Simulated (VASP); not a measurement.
# Ga (P6_3/mmc) in VASP: a series of runs

Runs on Ga. Level: PBE+D3(BJ). Tasks: single point, relaxation of cell and atoms.

Program: VASP 6.6.1. These are calculated values, not measurements. Logs are shortened: lines on timing, memory, paths and dates and some standing lists are left out, and cuts for length are marked.

### 1 The cell of the first run

It takes space group P6_3/mmc (No. 194, hexagonal). Conventional cell: a = 2.956 Å, b = 2.956 Å, c = 4.780 Å, α = 90.00°, β = 90.00°, γ = 120.00°. Within 3.9 Å of Ga (site symmetry -6m2) lie 12 Ga at 2.94 to 2.96 Å.

This isn't the form of Ga at room conditions, which is orthorhombic.

### 2 Single point, PBE+D3(BJ)

INCAR

```
SYSTEM = Ga
PREC = Accurate ; ENCUT = 500
EDIFF = 1E-6 ; ISMEAR = 0
SIGMA = 0.1 ; LREAL = .FALSE.
LASPH = .TRUE. ; NELM = 120
ALGO = Normal ; ISIF = 2
LWAVE = .FALSE. ; LCHARG = .FALSE.
GGA = PE ; IVDW = 12
NBANDS = 20 ; GGA_COMPAT = .FALSE.
```

KPOINTS

```
Automatic mesh
0
G
  15 15 10
  0 0 0
```

POSCAR

```
Ga
1.0
    2.9555653612      0.0000000000      0.0000000000
   -1.4777826806      2.5595946854      0.0000000000
    0.0000000000      0.0000000000      4.7796470130
Ga
2
Direct
    0.3333333333      0.6666666667      0.2500000000
    0.6666666667      0.3333333333      0.7500000000
```

Potentials or basis: VASP PAW PBE potentials, release 64 (Ga_d).

On the command line:

```console
$ cat potpaw_PBE.64/Ga_d/POTCAR > POTCAR
$ mpirun -np 1 vasp_std > vasp.out
```

OUTCAR:

```text
SYSTEM = Ga
   PREC = Accurate
   ENCUT = 500
   EDIFF = 1E-6
   ISMEAR = 0
   LREAL = .FALSE.
   LASPH = .TRUE.
   NELM = 120
   ISIF = 2
   GGA = PE
   IVDW = 12
 IVDW          = 12

 ion  position               nearest neighbor table
   1  0.333  0.667  0.250-
   2  0.667  0.333  0.750-

  LATTYP: Found a hexagonal cell.
 ALAT       =     2.9555653612
 C/A-ratio  =     1.6171684361

  Lattice vectors:

 A1 = (   2.9555653612,   0.0000000000,   0.0000000000)
 A2 = (  -1.4777826806,   2.5595946854,   0.0000000000)
 A3 = (   0.0000000000,   0.0000000000,   4.7796470130)

Analysis of symmetry for initial positions (statically):
=====================================================================
 Subroutine PRICEL returns:
 Original cell was already a primitive cell.

 Routine SETGRP: Setting up the symmetry group for a
 hexagonal supercell.

 Subroutine GETGRP returns: Found 24 space group operations
 (whereof 12 operations were pure point group operations)
 out of a pool of 24 trial point group operations.

The static configuration has the point symmetry D_3d.
 The point group associated with its full space group is D_6h.

Analysis of symmetry for dynamics (positions and initial velocities):
=====================================================================
 Subroutine PRICEL returns:
 Original cell was already a primitive cell.

 Routine SETGRP: Setting up the symmetry group for a
 hexagonal supercell.

 Subroutine GETGRP returns: Found 24 space group operations
 (whereof 12 operations were pure point group operations)
 out of a pool of 24 trial point group operations.

The dynamic configuration has the point symmetry D_3d.
 The point group associated with its full space group is D_6h.

 Subroutine INISYM returns: Found 24 space group operations
 (whereof 12 operations are pure point group operations),
 and found     1 'primitive' translations

----------------------------------------------------------------------------------------

                                     Primitive cell

  volume of cell :      36.1583

  direct lattice vectors                    reciprocal lattice vectors
     2.955565361  0.000000000  0.000000000     0.338344742  0.195343428  0.000000000
    -1.477782681  2.559594685  0.000000000     0.000000000  0.390686856  0.000000000
     0.000000000  0.000000000  4.779647013     0.000000000  0.000000000  0.209220471

  length of vectors
     2.955565361  2.955565361  4.779647013     0.390686856  0.390686856  0.209220471

  position of ions in fractional coordinates (direct lattice)
     0.333333333  0.666666667  0.250000000
     0.666666667  0.333333333  0.750000000

  ion indices of the primitive-cell ions
   primitive index   ion index
                 1           1
                 2           2

----------------------------------------------------------------------------------------

 KPOINTS: Automatic mesh

Automatic generation of k-mesh.
 Grid dimensions read from file:
 generate k-points for:   15   15   10

 Generating k-lattice:

  Cartesian coordinates                     Fractional coordinates (reciprocal lattice)
     0.022556316  0.013022895  0.000000000     0.066666667  0.000000000  0.000000000
     0.000000000  0.026045790  0.000000000     0.000000000  0.066666667  0.000000000
     0.000000000  0.000000000  0.020922047     0.000000000  0.000000000  0.100000000

  Length of vectors
     0.026045790  0.026045790  0.020922047

  Shift w.r.t. Gamma in fractional coordinates (k-lattice)
     0.000000000  0.000000000  0.000000000

 Subroutine IBZKPT returns following result:
 ===========================================

 Found    162 irreducible k-points:

 Following reciprocal coordinates:
            Coordinates               Weight
  0.000000  0.000000  0.000000      1.000000
  0.066667  0.000000  0.000000      6.000000
  0.133333 -0.000000  0.000000      6.000000
  0.200000  0.000000  0.000000      6.000000
  0.266667 -0.000000  0.000000      6.000000
  0.333333  0.000000  0.000000      6.000000
[... 16 lines left out ...]
  0.333333  0.200000  0.000000     12.000000
  0.400000  0.200000  0.000000      6.000000
 [... further k-points ...]
   k-points           NKPTS =    162   k-points in BZ     NKDIM =    162   number of bands    NBANDS=     20
   number of dos      NEDOS =    301   number of ions     NIONS =      2
   total plane-waves  NPLWV =  20736
   dimension x,y,z NGX =    24 NGY =   24 NGZ =   36
   dimension x,y,z NGXF=    48 NGYF=   48 NGZF=   72
   ions per type =               2
   NGX,Y,Z   is equivalent  to a cutoff of  13.50, 13.50, 12.52 a.u.
   NGXF,Y,Z  is equivalent  to a cutoff of  27.00, 27.00, 25.04 a.u.
 SYSTEM =  Ga
   PREC   = accura    normal or accurate (medium, high low for compatibility)
   ISTART =      0    job   : 0-new  1-cont  2-samecut
   ICHARG =      2    charge: 1-file 2-atom 10-const
   ISPIN  =      1    spin polarized calculation?
   LNONCOLLINEAR =      F non collinear calculations
   LSORBIT =      F    spin-orbit coupling
   LASPH  =      T    aspherical Exc in radial PAW
   ENCUT  =  500.0 eV  36.75 Ry    6.06 a.u.   5.39  5.39  8.71*2*pi/ulx,y,z
   NELM   =    120;   NELMIN=  2; NELMDL= -5     # of ELM steps
   EDIFF  = 0.1E-05   stopping-criterion for ELM
   LREAL  =      F    real-space projection
   EDIFFG = 0.1E-04   stopping-criterion for IOM
   NSW    =      0    number of steps for IOM
   IBRION =     -1    ionic relax: 0-MD 1-quasi-New 2-CG
   NFREE  =      0    steps in history (QN), initial steepest desc. (CG)
   ISIF   =      2    stress and relaxation
   ISYM   =      2    0-nonsym 1-usesym 2-fastsym
   POTIM  = 0.5000    time-step for ionic-motion
   TEBEG  =    0.0;   TEEND  =   0.0 temperature during run
   PSTRESS=    0.0 pullay stress
   NELECT =      26.0000    total number of electrons
   NUPDOWN=      -1.0000    fix difference up-down
   EMIN   =  10.00;   EMAX   =-10.00  energy-range for DOS
   EFERMI =   0.00;   METHOD = LEGACY
   ISMEAR =     0;   SIGMA  =   0.10  broadening in eV -4-tet -1-fermi 0-gaus
   EFERMI_NEDOS =   21; number of points for ismear=-14 and -15
   IALGO  =     38    algorithm
   IMIX   =      4    mixing-type and parameters
     AMIX     =   0.40;   BMIX     =  1.00
     AMIX_MAG =   1.60;   BMIX_MAG =  1.00
  volume/ion in A,a.u.               =      18.08       122.00
  Fermi-wavevector in a.u.,A,eV,Ry     =   1.466662  2.771590 29.267463  2.151098
  Thomas-Fermi vector in A             =   2.582373
   LORBIT       =      0    0 simple, 1 ext, 2 COOP (PROOUT), +10 PAW based schemes
   GGA     = PE    functional components
   LHFCALC =     F    Hartree Fock is set to
   AEXX    =    0.0000 exact exchange contribution
   IVDW    =    12    specifies the selected vdW correction
   LEPSILON=     F    determine dielectric tensor
   LRPA    =     F    only Hartree local field effects (RPA)
 non-spin polarized calculation
 Gauss-broadening in eV      SIGMA  =   0.10
  energy-cutoff  :      500.00
  volume of cell :       36.16
 maximum number of plane-waves:       954
 NGX is ok and might be reduce to    24
   NGX = 11   NGY = 11   NGZ = 17

 number of electron      26.0000000 magnetization

 Free energy of the ion-electron system (eV)
  ---------------------------------------------------
  ext. energy  EPLUGINS =         0.00000000
  ---------------------------------------------------
  free energy    TOTEN  =        -5.74392901 eV

  energy without entropy =       -5.73975742  energy(sigma->0) =       -5.74184322

 E-fermi :   5.9903     XC(G=0): -11.2349

 val. band max:        5.9802805782   @ k =   0.3333   0.3333   0.4000
 cond. band min:       5.9924480041   @ k =   0.2667   0.2667   0.0000
 fundamental gap:      0.0121674259
 Fermi energy:         5.9902630480

 k-point     1 :       0.0000    0.0000    0.0000
  band No.  band energies     occupation
      1      -9.0654      2.00000
      2      -8.9689      2.00000
      3      -8.9551      2.00000
      4      -8.9551      2.00000
      5      -8.9292      2.00000
      6      -8.9292      2.00000
[... 12 lines left out ...]
     19      20.1243      0.00000
     20      20.2743      0.00000

 k-point     2 :       0.0667    0.0000    0.0000
  band No.  band energies     occupation
      1      -9.0588      2.00000
      2      -8.9774      2.00000
      3      -8.9455      2.00000
      4      -8.9445      2.00000
      5      -8.9296      2.00000
      6      -8.9204      2.00000
[... 12 lines left out ...]
     19      20.2845      0.00000
     20      20.8510      0.00000

 k-point     3 :       0.1333   -0.0000    0.0000
  band No.  band energies     occupation
      1      -9.0485      2.00000
      2      -8.9856      2.00000
      3      -8.9372      2.00000
      4      -8.9183      2.00000
      5      -8.9169      2.00000
      6      -8.9121      2.00000
[... 12 lines left out ...]
     19      18.6269      0.00000
     20      21.3967      0.00000

 k-point     4 :       0.2000    0.0000    0.0000
  band No.  band energies     occupation
      1      -9.0585      2.00000
      2      -8.9773      2.00000
      3      -8.9407      2.00000
      4      -8.9393      2.00000
      5      -8.9213      2.00000
      6      -8.8839      2.00000
[... 12 lines left out ...]
     19      18.1531      0.00000
     20      20.6781      0.00000

 k-point     5 :       0.2667   -0.0000    0.0000
  band No.  band energies     occupation
      1      -9.0839      2.00000
      2      -8.9798      2.00000
      3      -8.9780      2.00000
      4      -8.9384      2.00000
      5      -8.9219      2.00000
      6      -8.8441      2.00000
[... 12 lines left out ...]
     19      17.4730      0.00000
     20      20.1742      0.00000
[... 353 lines left out ...]
      6      -8.8527      2.00000
[... 12 lines left out ...]
     19      15.7781      0.00000
     20      20.7893      0.00000

 k-point    22 :       0.2667    0.2000    0.0000
  band No.  band energies     occupation
      1      -9.0525      2.00000
      2      -9.0393      2.00000
      3      -8.9919      2.00000
      4      -8.9591      2.00000
      5      -8.8761      2.00000
      6      -8.8713      2.00000
[... 12 lines left out ...]
     19      14.8137      0.00000
     20      20.7553      0.00000

 k-point    23 :       0.3333    0.2000    0.0000
  band No.  band energies     occupation
      1      -9.0730      2.00000
      2      -9.0516      2.00000
      3      -8.9686      2.00000
      4      -8.9568      2.00000
      5      -8.8871      2.00000
      6      -8.8663      2.00000
[... 12 lines left out ...]
     19      14.3370      0.00000
     20      20.5217      0.00000

 k-point    24 :       0.4000    0.2000    0.0000
  band No.  band energies     occupation
      1      -9.0802      2.00000
      2      -9.0560      2.00000
      3      -8.9600      2.00000
      4      -8.9547      2.00000
      5      -8.8938      2.00000
      6      -8.8581      2.00000
[... 12 lines left out ...]
     19      14.1922      0.00000
     20      20.4380      0.00000

 [... further k-points ...]

------------------------ aborting loop because EDIFF is reached ----------------------------------------

 Edisp (eV)   -0.63510

 E8    (eV) :    -0.2967

  FORCE on cell =-STRESS in cart. coord.  units (eV):
  Direction    XX          YY          ZZ          XY          YZ          ZX
  --------------------------------------------------------------------------------------
  -------------------------------------------------------------------------------------
  Total       0.02045     0.02045     0.02488     0.00000    -0.00000     0.00000
  in kB       0.90629     0.90629     1.10259     0.00000    -0.00000     0.00000
  external pressure =        0.97 kB  Pullay stress =        0.00 kB

 VOLUME and BASIS-vectors are now :
 -----------------------------------------------------------------------------
  energy-cutoff  :      500.00
  volume of cell :       36.16
      direct lattice vectors                 reciprocal lattice vectors
     2.955565361  0.000000000  0.000000000     0.338344742  0.195343428  0.000000000
    -1.477782681  2.559594685  0.000000000     0.000000000  0.390686856  0.000000000
     0.000000000  0.000000000  4.779647013     0.000000000  0.000000000  0.209220471

 POSITION                                       TOTAL-FORCE (eV/Angst)
 -----------------------------------------------------------------------------------
     -0.00000      1.70640      1.19491        -0.000000     -0.000000      0.000000
      1.47778      0.85320      3.58474         0.000000      0.000000      0.000000
 -----------------------------------------------------------------------------------
    total drift:                               -0.000000      0.000000     -0.000000

  FREE ENERGIE OF THE ION-ELECTRON SYSTEM (eV)
  ---------------------------------------------------
  free  energy   TOTEN  =        -6.3790265639 eV

  energy  without entropy=       -6.3748549807  energy(sigma->0) =       -6.37694077
```

Wall time 82 s (1 thread of Intel Xeon 8259CL, shared host); peak memory 0.23 GiB.

What came out:

```yaml
Free_energy: -6.3790 eV
Pressure: 0.1 GPa
Band_gap_on_the_k_mesh: zero (bands 13 and 14 overlap by 7.86 eV)
Dispersion_energy_per_atom: -0.318 eV
```

Levels at points of the mesh, in eV from the Fermi level:
| k point | band 11 | band 12 | band 13 | band 14 | band 15 | band 16 |
| --- | --- | --- | --- | --- | --- | --- |
| (0.00, 0.00, 0.00) | -11.41 | -4.89 | -4.16 | 9.86 | 9.86 | 11.90 |
| (0.00, 0.00, 0.50) | -9.70 | -9.70 | 3.88 | 3.88 | 11.12 | 11.12 |

### 3 Relaxation of cell and atoms, PBE+D3(BJ)

This run uses another cell than the first one, of 20.89 Å³/atom.

INCAR

```
SYSTEM = Ga
PREC = Accurate
ENCUT = 500
EDIFF = 1E-7
ISMEAR = 0
SIGMA = 0.1
LREAL = .FALSE.
LASPH = .TRUE.
NELM = 120
ALGO = Normal
ISIF = 3
LWAVE = .FALSE.
LCHARG = .FALSE.
GGA = PE
IVDW = 12
IBRION = 2
NSW = 80
EDIFFG = -0.01
GGA_COMPAT = .FALSE.
NELMIN = 4
```

KPOINTS is that of step 2.

POSCAR

```
Ga
1.0
    3.1465170048      0.0000000000      0.0000000000
   -1.5732585024      2.7249636596      0.0000000000
    0.0000000000      0.0000000000      4.8724850897
Ga
2
Direct
    0.3333333333      0.6666666667      0.2500000000
    0.6666666667      0.3333333333      0.7500000000
```

Potentials or basis: VASP PAW PBE potentials, release 64 (Ga_d).

On the command line:

```console
$ cat potpaw_PBE.64/Ga_d/POTCAR > POTCAR
$ mpirun -np 1 vasp_std > vasp.out
```

It took 9.1 min on 1 thread of Intel Xeon 8259CL, shared host; peak memory 0.24 GiB.

It converged, with:

* Free energy: -6.3794 eV
* Relaxed volume: 18.10 Å³/atom
* Relaxed cell: a = 2.956 Å, b = 2.956 Å, c = 4.783 Å, α = 90.00°, β = 90.00°, γ = 120.00°
* Space group after relaxing (to 0.1 Å): P6_3/mmc (No. 194)
* Energy gained by relaxing: 56.5 meV/atom
* Ionic steps: 10
* Pressure after relaxing: 0.0 GPa
* Band gap on the k mesh: zero (bands 13 and 14 overlap by 7.85 eV)
* Dispersion energy per atom: -0.317 eV

The path:
| step | energy change (eV) | largest force (eV/Å) | pressure (GPa) | volume (Å³) |
| --- | --- | --- | --- | --- |
| 1 | 0.0000 | 0.0000 | -5.35 | 41.78 |
| 2 | -0.0968 | 0.0000 | -1.83 | 37.70 |
| 3 | -0.1054 | 0.0000 | -0.10 | 36.37 |
| 4 | -0.1054 | 0.0000 | 0.14 | 36.26 |
| 5 | -0.1096 | 0.0000 | 0.17 | 36.17 |
| 6 | -0.1115 | 0.0000 | 0.41 | 35.87 |
| 7 | -0.1128 | 0.0000 | 0.36 | 35.98 |
| 8 | -0.1128 | 0.0000 | 0.39 | 36.00 |
| 9 | -0.1130 | 0.0000 | -0.18 | 36.33 |
| 10 | -0.1130 | 0.0000 | 0.01 | 36.20 |

Final structure:
```
Ga
1.0
     2.95642    0.00000    0.00000
    -1.47821    2.56033    0.00000
     0.00000    0.00000    4.78258
Ga
2
Direct
  0.33333 0.66667 0.25000
  0.66667 0.33333 0.75000
```

Levels at points of the mesh, in eV from the Fermi level:
```
           k point  band 10  band 11  band 12  band 13  band 14  band 15  band 16  band 17
(0.00, 0.00, 0.00)   -14.73   -11.40    -4.90    -4.15     9.86     9.86    11.89    11.89
(0.00, 0.00, 0.50)   -14.78    -9.70    -9.70     3.87     3.87    11.11    11.11    11.11
```
